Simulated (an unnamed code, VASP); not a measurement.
**Two plane-wave programs on SrTiO3**

```
Sr Ti O
1.0
     3.94710    0.00000    0.00000
     0.00000    3.94710    0.00000
     0.00000    0.00000    3.94710
Sr Ti O
1 1 3
Cartesian
  0.0022 0.0011 -0.0022
  1.9757 1.9746 1.9715
  -0.0013 1.9728 1.9751
  1.9722 -0.0007 1.9750
  1.9719 1.9728 0.0013
```

Change from the starting cell: all atoms moved at random, sigma 0.25 Å a component; relaxed back.

Alike in both runs: functional PBE; k mesh 6 × 6 × 6; occupations gaussian, width 0.05 eV; no spin polarisation; Hubbard terms Ti d U = 4.0 eV.

The unnamed code relaxed the structure, and its values are those at the end. VASP's run is a single point on that final structure, the one shown.

```csv
,VASP,unnamed code
version,VASP 6.6.1,unnamed code
potentials or method,"VASP PAW PBE potentials, release 64 (Sr_sv, Ti_sv, O_h)","scalar-relativistic, plane waves, PAW"
plane-wave cutoff (eV),1340,420
valence electrons in the cell,40,40
```

```tsv
	VASP	unnamed code	unnamed code less VASP
gap on the k mesh at the Fermi level (eV)	2.31	2.30	-0.016
least direct gap on the mesh (eV)	2.74	2.72	-0.018
pressure (GPa)	2.5	0.0	-2.52
rms of the force components (eV/Å)	0.007	0.001	-0.0065
```

The programs project onto different local orbitals, so the same U acts differently, and such runs can settle in different states. The unnamed code's warnings: stress scf threshold loose.

Cost of the runs:

|  | unnamed code | VASP |
| --- | --- | --- |
| wall time | 97 s | not given |
| run on | 1 thread | 1 core |
| processor | Intel Xeon Platinum 8488C (Sapphire Rapids) | Intel Xeon 6975P-C (Granite Rapids) |
| launch command | `dft run input.yaml --threads 1 --pin off --max-ram 2560MiB --backend cpu --events-out ev --progress --plain --runs-dir out` | `mpirun -np 1 vasp_std > vasp.out` |

Each run was timed once on a shared host, so it is rough. The unnamed code's time covers its whole relaxation, of 6 steps. The unnamed code was a development build.
